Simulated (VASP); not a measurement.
# SiC (P6_3mc) in VASP: notebook, part 2 of 2

VASP 6.6.1. The steps go on from the part before.

## (4) Single point, PBE (11.55 Å³/atom)

This run uses another cell than the first one, of 11.55 Å³/atom.

INCAR

```
SYSTEM = SiC
  PREC = Accurate
  ENCUT = 600
  EDIFF = 1E-6
  ISMEAR = 0
  SIGMA = 0.02
  LREAL = .False.
  LASPH = .True.
  NELM = 120
  ALGO = Normal
  ISIF = 2
  LWAVE = .False.
  LCHARG = .False.
  GGA = PE
  NBANDS = 16
  GGA_COMPAT = .False.
```

KPOINTS

```
regular mesh
0
Gamma
  12 12 6
  0 0 0
```

POSCAR

```
SiC
1.0
    3.1907344108      0.0000000000      0.0000000000
   -1.5953672054      2.7632570565      0.0000000000
    0.0000000000      0.0000000000      5.2410336019
Si C
2 2
Direct
    0.3333333333      0.6666666667      0.0045253921
    0.6666666667      0.3333333333      0.5045253921
    0.3333333333      0.6666666667      0.3804746079
    0.6666666667      0.3333333333      0.8804746079
```

Potentials or basis: VASP PAW PBE potentials, release 64 (Si, C).

Run with:

```console
$ cat potpaw_PBE.64/Si/POTCAR potpaw_PBE.64/C/POTCAR > POTCAR
$ mpirun -np 1 vasp_std > vasp.out
```

OUTCAR:

```text
SYSTEM = SiC
   PREC = Accurate
   ENCUT = 600
   EDIFF = 1E-6
   ISMEAR = 0
   LREAL = .False.
   LASPH = .True.
   NELM = 120
   ISIF = 2
   GGA = PE

 ion  position               nearest neighbor table
   1  0.333  0.667  0.005-   4 1.95   4 1.95   4 1.95   3 1.97
   2  0.667  0.333  0.505-   3 1.95   3 1.95   3 1.95   4 1.97
   3  0.333  0.667  0.380-   2 1.95   2 1.95   2 1.95   1 1.97
   4  0.667  0.333  0.880-   1 1.95   1 1.95   1 1.95   2 1.97

  LATTYP: Found a hexagonal cell.
 ALAT       =     3.1907344108
 C/A-ratio  =     1.6425790828

  Lattice vectors:

 A1 = (   3.1907344108,   0.0000000000,   0.0000000000)
 A2 = (  -1.5953672054,   2.7632570565,   0.0000000000)
 A3 = (   0.0000000000,   0.0000000000,   5.2410336019)

Analysis of symmetry for initial positions (statically):
=====================================================================
 Subroutine PRICEL returns:
 Original cell was already a primitive cell.

 Routine SETGRP: Setting up the symmetry group for a
 hexagonal supercell.

 Subroutine GETGRP returns: Found 12 space group operations
 (whereof  6 operations were pure point group operations)
 out of a pool of 24 trial point group operations.

The static configuration has the point symmetry C_3v.
 The point group associated with its full space group is C_6v.

Analysis of symmetry for dynamics (positions and initial velocities):
=====================================================================
 Subroutine PRICEL returns:
 Original cell was already a primitive cell.

 Routine SETGRP: Setting up the symmetry group for a
 hexagonal supercell.

 Subroutine GETGRP returns: Found 12 space group operations
 (whereof  6 operations were pure point group operations)
 out of a pool of 24 trial point group operations.

The dynamic configuration has the point symmetry C_3v.
 The point group associated with its full space group is C_6v.

 Subroutine INISYM returns: Found 12 space group operations
 (whereof  6 operations are pure point group operations),
 and found     1 'primitive' translations

----------------------------------------------------------------------------------------

                                     Primitive cell

  volume of cell :      46.2092

  direct lattice vectors                    reciprocal lattice vectors
     3.190734411  0.000000000  0.000000000     0.313407470  0.180945887  0.000000000
    -1.595367205  2.763257057  0.000000000     0.000000000  0.361891775  0.000000000
     0.000000000  0.000000000  5.241033602     0.000000000  0.000000000  0.190802059

  length of vectors
     3.190734411  3.190734411  5.241033602     0.361891775  0.361891775  0.190802059

  position of ions in fractional coordinates (direct lattice)
     0.333333333  0.666666667  0.004525392
     0.666666667  0.333333333  0.504525392
     0.333333333  0.666666667  0.380474608
     0.666666667  0.333333333  0.880474608

  ion indices of the primitive-cell ions
   primitive index   ion index
                 1           1
                 2           2
                 3           3
                 4           4

----------------------------------------------------------------------------------------

[... 26 lines left out ...]
  0.000000  0.000000  0.000000      1.000000
  0.083333  0.000000  0.000000      6.000000
  0.166667 -0.000000  0.000000      6.000000
  0.250000  0.000000  0.000000      6.000000
  0.333333  0.000000  0.000000      6.000000
  0.416667  0.000000  0.000000      6.000000
[... 16 lines left out ...]
  0.250000  0.000000  0.166667     12.000000
  0.333333  0.000000  0.166667     12.000000
 [... further k-points ...]
   k-points           NKPTS =     76   k-points in BZ     NKDIM =     76   number of bands    NBANDS=     16
   number of dos      NEDOS =    301   number of ions     NIONS =      4
   total plane-waves  NPLWV =  32928
   dimension x,y,z NGX =    28 NGY =   28 NGZ =   42
   dimension x,y,z NGXF=    56 NGYF=   56 NGZF=   84
   ions per type =               2   2
   NGX,Y,Z   is equivalent  to a cutoff of  14.59, 14.59, 13.32 a.u.
   NGXF,Y,Z  is equivalent  to a cutoff of  29.18, 29.18, 26.64 a.u.
 SYSTEM =  SiC
   PREC   = accura    normal or accurate (medium, high low for compatibility)
   ISTART =      0    job   : 0-new  1-cont  2-samecut
   ICHARG =      2    charge: 1-file 2-atom 10-const
   ISPIN  =      1    spin polarized calculation?
   LNONCOLLINEAR =      F non collinear calculations
   LSORBIT =      F    spin-orbit coupling
   LASPH  =      T    aspherical Exc in radial PAW
   ENCUT  =  600.0 eV  44.10 Ry    6.64 a.u.   6.37  6.37 10.47*2*pi/ulx,y,z
   NELM   =    120;   NELMIN=  2; NELMDL= -5     # of ELM steps
   EDIFF  = 0.1E-05   stopping-criterion for ELM
   LREAL  =      F    real-space projection
   EDIFFG = 0.1E-04   stopping-criterion for IOM
   NSW    =      0    number of steps for IOM
   IBRION =     -1    ionic relax: 0-MD 1-quasi-New 2-CG
   NFREE  =      0    steps in history (QN), initial steepest desc. (CG)
   ISIF   =      2    stress and relaxation
   ISYM   =      2    0-nonsym 1-usesym 2-fastsym
   POTIM  = 0.5000    time-step for ionic-motion
   TEBEG  =    0.0;   TEEND  =   0.0 temperature during run
   PSTRESS=    0.0 pullay stress
   NELECT =      16.0000    total number of electrons
   NUPDOWN=      -1.0000    fix difference up-down
   EMIN   =  10.00;   EMAX   =-10.00  energy-range for DOS
   EFERMI =   0.00;   METHOD = LEGACY
   ISMEAR =     0;   SIGMA  =   0.02  broadening in eV -4-tet -1-fermi 0-gaus
   EFERMI_NEDOS =   21; number of points for ismear=-14 and -15
   IALGO  =     38    algorithm
   IMIX   =      4    mixing-type and parameters
     AMIX     =   0.40;   BMIX     =  1.00
     AMIX_MAG =   1.60;   BMIX_MAG =  1.00
  volume/ion in A,a.u.               =      11.55        77.96
  Fermi-wavevector in a.u.,A,eV,Ry     =   1.149578  2.172388 17.980509  1.321530
  Thomas-Fermi vector in A             =   2.286247
   LORBIT       =      0    0 simple, 1 ext, 2 COOP (PROOUT), +10 PAW based schemes
   GGA     = PE    functional components
   LHFCALC =     F    Hartree Fock is set to
   AEXX    =    0.0000 exact exchange contribution
   IVDW    =     0    specifies the selected vdW correction
   LEPSILON=     F    determine dielectric tensor
   LRPA    =     F    only Hartree local field effects (RPA)
 non-spin polarized calculation
 Gauss-broadening in eV      SIGMA  =   0.02
  energy-cutoff  :      600.00
  volume of cell :       46.21
 maximum number of plane-waves:      1574
 NGX is ok and might be reduce to    28

 number of electron      16.0000000 magnetization

 Free energy of the ion-electron system (eV)
  ---------------------------------------------------
  ext. energy  EPLUGINS =         0.00000000
  ---------------------------------------------------
  free energy    TOTEN  =       -29.87426242 eV

  energy without entropy =      -29.87426242  energy(sigma->0) =      -29.87426242

 E-fermi :   7.2073     XC(G=0): -10.8730

 val. band max:        7.0467826384   @ k =   0.0000   0.0000   0.0000
 cond. band min:       9.5106809156   @ k =   0.3333   0.3333   0.0000
 fundamental gap:      2.4638982772
 Fermi energy:         7.2073191651

 k-point     1 :       0.0000    0.0000    0.0000
  band No.  band energies     occupation
      1      -7.6623      2.00000
      2      -4.4981      2.00000
      3      -1.0387      2.00000
      4       5.7923      2.00000
      5       5.7923      2.00000
      6       6.9438      2.00000
[... 433 lines left out ...]
      3       0.0192      2.00000
      4       1.8558      2.00000
      5       2.4293      2.00000
      6       4.3942      2.00000
[... 8 lines left out ...]
     15      17.3045      0.00000
     16      18.1766      0.00000

 [... further k-points ...]

------------------------ aborting loop because EDIFF is reached ----------------------------------------

  FORCE on cell =-STRESS in cart. coord.  units (eV):
  Direction    XX          YY          ZZ          XY          YZ          ZX
  --------------------------------------------------------------------------------------
  -------------------------------------------------------------------------------------
  Total       -4.8851939     -4.8851939     -4.8852724      0.0000000      0.0000000      0.0000000
  in kB     -169.3805352   -169.3805352   -169.3832552      0.0000000      0.0000000      0.0000000
  external PRESSURE =    -169.3814419 kB  Pullay stress =       0.0000000 kB

 VOLUME and BASIS-vectors are now :
 -----------------------------------------------------------------------------
  energy-cutoff  :      600.00
  volume of cell :       46.21
      direct lattice vectors                 reciprocal lattice vectors
     3.190734411  0.000000000  0.000000000     0.313407470  0.180945887  0.000000000
    -1.595367205  2.763257057  0.000000000     0.000000000  0.361891775  0.000000000
     0.000000000  0.000000000  5.241033602     0.000000000  0.000000000  0.190802059

 POSITION                                       TOTAL-FORCE (eV/Angst)
 -----------------------------------------------------------------------------------
     -0.00000      1.84217      0.02372        -0.000000     -0.000000     -0.004880
      1.59537      0.92109      2.64423        -0.000000      0.000000     -0.004880
     -0.00000      1.84217      1.99408         0.000000      0.000000      0.004880
      1.59537      0.92109      4.61460        -0.000000      0.000000      0.004880
 -----------------------------------------------------------------------------------
    total drift:                               -0.000000      0.000000     -0.000081

  FREE ENERGIE OF THE ION-ELECTRON SYSTEM (eV)
  ---------------------------------------------------
  free  energy   TOTEN  =       -29.8742624210 eV

  energy  without entropy=      -29.8742624210  energy(sigma->0) =      -29.87426242
```

Wall time 50 s (1 thread of Intel Xeon 8481C, shared host); peak memory 0.2 GiB.

What came out:

```
Free energy            : -29.8743 eV
Pressure               : -16.9 GPa
Largest force          : 0.005 eV/Å
Band gap on the k mesh : 2.46 eV (least direct gap 3.76 eV)
```

Forces in eV/Å, atoms in the order of the input:
```
Si   0.000  0.000 -0.005
Si   0.000  0.000 -0.005
C    0.000  0.000  0.005
C    0.000  0.000  0.005
```

Caveat: the cell stands under tension. A k mesh can miss the band edges.

## (5) Summary

```tsv
cell	gap on the mesh (eV)	pressure (GPa)	largest force (eV/Å)
a = 3.152, b = 3.152, c = 5.175 Å, angles 90.0, 90.0, 120.0°, 4 atoms	2.40	-11.2	0.01
a = 3.029, b = 3.029, c = 4.969 Å, angles 90.0, 90.0, 120.0°, 4 atoms	2.19	14.7	0.01
a = 3.191, b = 3.191, c = 5.241 Å, angles 90.0, 90.0, 120.0°, 4 atoms	2.46	-16.9	-
```

Alike in all rows: task single point; level PBE; potentials or basis VASP PAW PBE potentials, release 64 (Si, C); no spin polarisation; k mesh 12 × 12 × 6; cutoff (eV) 600; smearing gaussian 0.02 eV.

Caveats: the cell stands under tension (at least some runs); the cell stands under pressure (at least some runs).

Absolute energies hang on the potentials; compare differences alone.
